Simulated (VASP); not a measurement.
# SiB4 (I-43m) in VASP: relaxation of cell and atoms with PBE

Aim: the relaxation of cell and atoms of SiB4 with PBE.

Program: VASP 6.6.1. These are calculated values, not measurements. Logs are shortened: lines on timing, memory, paths and dates and some standing lists are left out, and cuts for length are marked.

### 1 The cell of the first run

Symmetry: I-43m, No. 217, cubic system. The conventional cell has a = 4.913 Å, b = 4.913 Å, c = 4.913 Å, α = 90.00°, β = 90.00°, γ = 90.00°. Within 2.0 Å of Si (site symmetry -43m) lie 4 B at 1.46 Å. B (site symmetry 3m) has 1 Si at 1.46 Å within 2.0 Å.

The cell was generated, and may not be a known phase.

### 2 Relaxation of cell and atoms, PBE

Contents of INCAR:

```
SYSTEM = SiB4
PREC = Accurate ; ENCUT = 500
EDIFF = 1E-7 ; ISMEAR = 0
SIGMA = 0.1 ; LREAL = .FALSE.
LASPH = .TRUE. ; NELM = 120
ALGO = Normal ; ISIF = 3
LWAVE = .FALSE. ; LCHARG = .FALSE.
GGA = PE ; IBRION = 2
NSW = 90 ; EDIFFG = -0.04
GGA_COMPAT = .FALSE. ; NELMIN = 4
```

Contents of KPOINTS:

```
regular mesh
0
G
  6 6 6
  0 0 0
```

Contents of POSCAR:

```
SiB4
1.0
   -2.4563419800      2.4563419800      2.4563419800
    2.4563419800     -2.4563419800      2.4563419800
    2.4563419800      2.4563419800     -2.4563419800
Si B
1 4
Direct
    0.0000000000      0.0000000000      0.0000000000
    0.3440000100      0.3440000100      0.3440000100
    0.6559999900      0.0000000000      0.0000000000
    0.0000000000      0.0000000000      0.6559999900
    0.0000000000      0.6559999900      0.0000000000
```

Potentials or basis: VASP PAW PBE potentials, release 64 (Si, B).

Launch:

```sh
$ cat potpaw_PBE.64/Si/POTCAR potpaw_PBE.64/B/POTCAR > POTCAR
$ mpirun -np 1 vasp_std > vasp.out
```

OUTCAR:

```text
SYSTEM = SiB4
   PREC = Accurate
   ENCUT = 500
   EDIFF = 1E-7
   ISMEAR = 0
   LREAL = .FALSE.
   LASPH = .TRUE.
   NELM = 120
   ISIF = 3
   GGA = PE
   IBRION = 2
   NSW = 90
   EDIFFG = -0.04
   NELMIN = 4

 ion  position               nearest neighbor table
   1  0.000  0.000  0.000-   2 1.46   3 1.46   4 1.46   5 1.46
   2  0.344  0.344  0.344-   1 1.46
   3  0.656  0.000  0.000-   1 1.46
   4  0.000  0.000  0.656-   1 1.46
   5  0.000  0.656  0.000-   1 1.46

  LATTYP: Found a body centered cubic cell.
 ALAT       =     4.9126839600

  Lattice vectors:

 A1 = (  -2.4563419800,   2.4563419800,   2.4563419800)
 A2 = (   2.4563419800,  -2.4563419800,   2.4563419800)
 A3 = (   2.4563419800,   2.4563419800,  -2.4563419800)

Analysis of symmetry for initial positions (statically):
=====================================================================
 Subroutine PRICEL returns:
 Original cell was already a primitive cell.

 Routine SETGRP: Setting up the symmetry group for a
 body centered cubic supercell.

 Subroutine GETGRP returns: Found 24 space group operations
 (whereof 24 operations were pure point group operations)
 out of a pool of 48 trial point group operations.

The static configuration has the point symmetry T_d .

Analysis of symmetry for dynamics (positions and initial velocities):
=====================================================================
 Subroutine PRICEL returns:
 Original cell was already a primitive cell.

 Routine SETGRP: Setting up the symmetry group for a
 body centered cubic supercell.

 Subroutine GETGRP returns: Found 24 space group operations
 (whereof 24 operations were pure point group operations)
 out of a pool of 48 trial point group operations.

The dynamic configuration has the point symmetry T_d .

 Subroutine INISYM returns: Found 24 space group operations
 (whereof 24 operations are pure point group operations),
 and found     1 'primitive' translations

----------------------------------------------------------------------------------------

                                     Primitive cell

  volume of cell :      59.2825

  direct lattice vectors                    reciprocal lattice vectors
    -2.456341980  2.456341980  2.456341980     0.000000000  0.203554718  0.203554718
     2.456341980 -2.456341980  2.456341980     0.203554718  0.000000000  0.203554718
     2.456341980  2.456341980 -2.456341980     0.203554718  0.203554718  0.000000000

  length of vectors
     4.254509110  4.254509110  4.254509110     0.287869843  0.287869843  0.287869843

  position of ions in fractional coordinates (direct lattice)
     0.000000000  0.000000000  0.000000000
     0.344000010  0.344000010  0.344000010
     0.655999990  0.000000000  0.000000000
     0.000000000  0.000000000  0.655999990
     0.000000000  0.655999990  0.000000000

  ion indices of the primitive-cell ions
   primitive index   ion index
                 1           1
                 2           2
                 3           3
                 4           4
                 5           5

----------------------------------------------------------------------------------------

 KPOINTS: regular mesh

Automatic generation of k-mesh.
 Grid dimensions read from file:
 generate k-points for:    6    6    6

 Generating k-lattice:

  Cartesian coordinates                     Fractional coordinates (reciprocal lattice)
     0.000000000  0.033925786  0.033925786     0.166666667  0.000000000  0.000000000
     0.033925786  0.000000000  0.033925786     0.000000000  0.166666667  0.000000000
     0.033925786  0.033925786  0.000000000     0.000000000  0.000000000  0.166666667

  Length of vectors
     0.047978307  0.047978307  0.047978307

  Shift w.r.t. Gamma in fractional coordinates (k-lattice)
     0.000000000  0.000000000  0.000000000

 Subroutine IBZKPT returns following result:
 ===========================================

 Found     16 irreducible k-points:

 Following reciprocal coordinates:
            Coordinates               Weight
  0.000000  0.000000  0.000000      1.000000
  0.166667  0.000000  0.000000     12.000000
  0.333333  0.000000  0.000000     12.000000
  0.500000  0.000000  0.000000      6.000000
  0.166667  0.166667  0.000000     24.000000
  0.333333  0.166667  0.000000     48.000000
[... 8 lines left out ...]
  0.500000  0.500000  0.333333     12.000000
  0.500000  0.500000  0.500000      1.000000
   k-points           NKPTS =     16   k-points in BZ     NKDIM =     16   number of bands    NBANDS=     12
   number of dos      NEDOS =    301   number of ions     NIONS =      5
   total plane-waves  NPLWV =  32768
   dimension x,y,z NGX =    32 NGY =   32 NGZ =   32
   dimension x,y,z NGXF=    64 NGYF=   64 NGZF=   64
   ions per type =               1   4
   NGX,Y,Z   is equivalent  to a cutoff of  12.50, 12.50, 12.50 a.u.
   NGXF,Y,Z  is equivalent  to a cutoff of  25.01, 25.01, 25.01 a.u.
 SYSTEM =  SiB4
   PREC   = accura    normal or accurate (medium, high low for compatibility)
   ISTART =      0    job   : 0-new  1-cont  2-samecut
   ICHARG =      2    charge: 1-file 2-atom 10-const
   ISPIN  =      1    spin polarized calculation?
   LNONCOLLINEAR =      F non collinear calculations
   LSORBIT =      F    spin-orbit coupling
   LASPH  =      T    aspherical Exc in radial PAW
   ENCUT  =  500.0 eV  36.75 Ry    6.06 a.u.   7.76  7.76  7.76*2*pi/ulx,y,z
   NELM   =    120;   NELMIN=  4; NELMDL= -5     # of ELM steps
   EDIFF  = 0.1E-06   stopping-criterion for ELM
   LREAL  =      F    real-space projection
   EDIFFG = -.4E-01   stopping-criterion for IOM
   NSW    =     90    number of steps for IOM
   IBRION =      2    ionic relax: 0-MD 1-quasi-New 2-CG
   NFREE  =      1    steps in history (QN), initial steepest desc. (CG)
   ISIF   =      3    stress and relaxation
   ISYM   =      2    0-nonsym 1-usesym 2-fastsym
   POTIM  = 0.5000    time-step for ionic-motion
   TEBEG  =    0.0;   TEEND  =   0.0 temperature during run
   PSTRESS=    0.0 pullay stress
   NELECT =      16.0000    total number of electrons
   NUPDOWN=      -1.0000    fix difference up-down
   EMIN   =  10.00;   EMAX   =-10.00  energy-range for DOS
   EFERMI =   0.00;   METHOD = LEGACY
   ISMEAR =     0;   SIGMA  =   0.10  broadening in eV -4-tet -1-fermi 0-gaus
   EFERMI_NEDOS =   21; number of points for ismear=-14 and -15
   IALGO  =     38    algorithm
   IMIX   =      4    mixing-type and parameters
     AMIX     =   0.40;   BMIX     =  1.00
     AMIX_MAG =   1.60;   BMIX_MAG =  1.00
  volume/ion in A,a.u.               =      11.86        80.01
  Fermi-wavevector in a.u.,A,eV,Ry     =   1.057968  1.999270 15.228960  1.119297
  Thomas-Fermi vector in A             =   2.193261
   LORBIT       =      0    0 simple, 1 ext, 2 COOP (PROOUT), +10 PAW based schemes
   GGA     = PE    functional components
   LHFCALC =     F    Hartree Fock is set to
   AEXX    =    0.0000 exact exchange contribution
   IVDW    =     0    specifies the selected vdW correction
   LEPSILON=     F    determine dielectric tensor
   LRPA    =     F    only Hartree local field effects (RPA)
 conjugate gradient relaxation of ions
 non-spin polarized calculation
 Gauss-broadening in eV      SIGMA  =   0.10
  energy-cutoff  :      500.00
  volume of cell :       59.28
 maximum number of plane-waves:      1515
   NGX = 15   NGY = 15   NGZ = 15

--------------------------------------- Ionic step        1  -------------------------------------------

 number of electron      15.9999998 magnetization

 Free energy of the ion-electron system (eV)
  ---------------------------------------------------
  ext. energy  EPLUGINS =         0.00000000
  ---------------------------------------------------
  free energy    TOTEN  =        -3.19048131 eV

  energy without entropy =       -3.16469194  energy(sigma->0) =       -3.17758663

------------------------ aborting loop because EDIFF is reached ----------------------------------------

  FORCE on cell =-STRESS in cart. coord.  units (eV):
  Direction    XX          YY          ZZ          XY          YZ          ZX
  --------------------------------------------------------------------------------------
  -------------------------------------------------------------------------------------
  Total       36.7565976     36.7565976     36.7565976      0.0000000     -0.0000000      0.0000000
  in kB      993.3891304    993.3891304    993.3891304      0.0000000     -0.0000000      0.0000000
  external PRESSURE =     993.3891304 kB  Pullay stress =       0.0000000 kB
[... 98 lines left out ...]
  FREE ENERGIE OF THE ION-ELECTRON SYSTEM (eV)
  ---------------------------------------------------
  free  energy   TOTEN  =       -14.6283277886 eV

  energy  without entropy=      -14.6145359090  energy(sigma->0) =      -14.62143185

 E-fermi :  -0.5897     XC(G=0):  -7.1234

 val. band max:       -0.6748653988   @ k =  -0.3333   0.3333   0.1667
 cond. band min:      -0.5528230068   @ k =   0.5000   0.5000   0.1667
 fundamental gap:      0.1220423919
 Fermi energy:        -0.5896813352

 k-point     1 :       0.0000    0.0000    0.0000
  band No.  band energies     occupation
      1      -9.5762      2.00000
      2      -5.3622      2.00000
      3      -5.3622      2.00000
      4      -5.3622      2.00000
      5      -3.5523      2.00000
      6      -2.3975      2.00000
      7      -2.3975      2.00000
      8      -2.3975      2.00000
      9      -0.1352      0.00000
     10      -0.1352      0.00000
     11      -0.1352      0.00000
     12       1.8412      0.00000
[... 211 lines left out ...]
 k-point    16 :       0.5000    0.5000    0.5000
  band No.  band energies     occupation
      1      -8.8301      2.00000
      2      -6.4245      2.00000
      3      -6.4245      2.00000
      4      -6.4245      2.00000
      5      -2.2423      2.00000
      6      -1.6750      2.00000
      7      -1.6750      2.00000
      8      -0.2694      0.00001
      9      -0.2694      0.00001
     10      -0.2694      0.00001
     11       0.3992      0.00000
     12       0.3992      0.00000

 E-fermi :   3.2296     XC(G=0):  -9.7892

 val. band max:        3.1879669568   @ k =   0.3333   0.1667   0.0000
 cond. band min:       3.3425076636   @ k =   0.5000   0.5000   0.5000
 fundamental gap:      0.1545407068
 Fermi energy:         3.2295552741

 k-point     1 :       0.0000    0.0000    0.0000
  band No.  band energies     occupation
      1      -8.9352      2.00000
      2      -1.6702      2.00000
      3      -1.6702      2.00000
      4      -1.6702      2.00000
      5       0.7860      2.00000
      6       0.7860      2.00000
      7       0.7860      2.00000
      8       1.4578      2.00000
      9       2.8481      2.00000
     10       2.8481      2.00000
     11       2.8481      2.00000
     12       7.0205      0.00000
[... 211 lines left out ...]
 k-point    16 :       0.5000    0.5000    0.5000
  band No.  band energies     occupation
      1      -6.8698      2.00000
      2      -4.0707      2.00000
      3      -4.0707      2.00000
      4      -4.0707      2.00000
      5      -0.3786      2.00000
      6      -0.3786      2.00000
      7       3.3425      0.11018
      8       3.3425      0.11018
      9       3.3425      0.11018
     10       4.9624      0.00000
     11       6.3952      0.00000
     12       6.3952      0.00000

 E-fermi :   2.8633     XC(G=0):  -9.5720

 val. band max:        2.8343519741   @ k =   0.3333   0.1667   0.0000
 cond. band min:       2.8931606109   @ k =  -0.1667   0.1667   0.1667
 fundamental gap:      0.0588086368
 Fermi energy:         2.8633400138

 k-point     1 :       0.0000    0.0000    0.0000
  band No.  band energies     occupation
      1      -8.8768      2.00000
      2      -1.7678      2.00000
      3      -1.7678      2.00000
      4      -1.7678      2.00000
      5       0.1906      2.00000
      6       0.1906      2.00000
      7       0.1906      2.00000
      8       1.3053      2.00000
      9       2.3522      2.00000
     10       2.3522      2.00000
     11       2.3522      2.00000
     12       7.1132      0.00000
[... 211 lines left out ...]
 k-point    16 :       0.5000    0.5000    0.5000
  band No.  band energies     occupation
      1      -6.7669      2.00000
      2      -4.3072      2.00000
      3      -4.3072      2.00000
      4      -4.3072      2.00000
      5      -0.5637      2.00000
      6      -0.5637      2.00000
      7       2.9384      0.28831
      8       2.9384      0.28831
      9       2.9384      0.28831
     10       4.0175      0.00000
     11       6.2680      0.00000
     12       6.2680      0.00000

[... ionic steps 4 to 16 ...]

--------------------------------------- Ionic step       17  -------------------------------------------

 number of electron      16.0000000 magnetization

------------------------ aborting loop because EDIFF is reached ----------------------------------------
[... 73 lines left out ...]
--------------------------------------- Ionic step       19  -------------------------------------------

 number of electron      16.0000000 magnetization

 Free energy of the ion-electron system (eV)
  ---------------------------------------------------
  ext. energy  EPLUGINS =         0.00000000
  ---------------------------------------------------
  free energy    TOTEN  =       -25.20427357 eV

  energy without entropy =      -25.19930771  energy(sigma->0) =      -25.20179064

 E-fermi :   6.5196     XC(G=0): -11.2473

 val. band max:        6.4584821738   @ k =   0.3333   0.1667   0.1667
 cond. band min:       6.6482605400   @ k =   0.1667   0.0000   0.0000
 fundamental gap:      0.1897783662
 Fermi energy:         6.5195738068

 k-point     1 :       0.0000    0.0000    0.0000
  band No.  band energies     occupation
      1      -8.1635      2.00000
      2       0.6755      2.00000
      3       0.6755      2.00000
      4       0.6755      2.00000
      5       4.3296      2.00000
      6       4.3296      2.00000
      7       4.3296      2.00000
      8       4.7566      2.00000
      9       4.7566      2.00000
     10       4.7566      2.00000
     11       7.7216      0.00000
     12      11.6761      0.00000
[... 255 lines left out ...]
  FREE ENERGIE OF THE ION-ELECTRON SYSTEM (eV)
  ---------------------------------------------------
  free  energy   TOTEN  =       -25.2042735726 eV

  energy  without entropy=      -25.1993077094  energy(sigma->0) =      -25.20179064

 reached required accuracy - stopping structural energy minimisation
```

It took 4.3 min on 1 thread of Intel Xeon 8481C, shared host; peak memory 0.18 GiB.

What came out:

```yaml
Free_energy: -25.2043 eV
Relaxed_volume: 9.36 Å³/atom
Relaxed_cell: a = 3.932 Å, b = 3.932 Å, c = 3.932 Å, α = 109.47°, β = 109.47°, γ = 109.47°
Space_group_after_relaxing_to_0.1_Å: Im-3m (No. 229)
Energy_gained_by_relaxing: 4402.8 meV/atom
Ionic_steps: 19
Pressure_after_relaxing: -0.3 GPa
Largest_force_after_relaxing: 0.029 eV/Å
Band_gap_on_the_k_mesh: zero (bands 8 and 9 overlap by 2.90 eV)
```

Forces in eV/Å, atoms in the order of the input:
```
Si   0.000  0.000  0.000
B   -0.017 -0.017 -0.017
B   -0.017  0.017  0.017
B    0.017  0.017 -0.017
B    0.017 -0.017  0.017
```

Step by step:
```tsv
step	energy change (eV)	largest force (eV/Å)	pressure (GPa)	volume (Å³)
1	0.0000	23.4868	99.34	59.28
2	-11.3120	0.8016	-9.49	147.37
3	-11.4378	0.8389	-10.27	143.08
4	-11.5746	0.8719	-11.02	138.83
5	-15.0822	0.0227	-22.89	93.49
6	-17.6923	0.9313	-21.65	75.09
7	-17.3432	3.8982	-5.63	66.88
8	-17.8416	1.5276	-18.74	72.54
9	-17.8477	1.8442	-17.05	71.50
10	-19.8443	2.4865	-16.90	59.93
11	-20.5282	1.4427	58.38	37.44
12	-21.2997	2.8363	-5.14	49.91
13	-21.7178	1.7068	15.94	43.38
14	-20.7238	4.7826	23.90	43.28
15	-21.8662	0.0012	14.94	43.35
16	-21.9830	0.1197	-5.59	48.38
17	-22.0134	0.0905	0.07	46.70
18	-22.0133	0.0919	-0.19	46.77
19	-22.0138	0.0291	-0.26	46.79
```

Final structure:
```yaml
crystal:
  lattice:
    - [-2.27003, 2.27003, 2.27003]
    - [2.27003, -2.27003, 2.27003]
    - [2.27003, 2.27003, -2.27003]
  atoms:
    - { symbol: Si, position: [0.00000, 0.00000, 0.00000] }
    - { symbol: B, position: [0.50024, 0.50024, 0.50024] }
    - { symbol: B, position: [0.49976, 0.00000, 0.00000] }
    - { symbol: B, position: [0.00000, 0.00000, 0.49976] }
    - { symbol: B, position: [0.00000, 0.49976, 0.00000] }
```

Caveat: the volume moved by over 15 % at a fixed basis, so the end points are rough.

The gap in the log of VASP goes by the Fermi energy; the results here count the filled bands.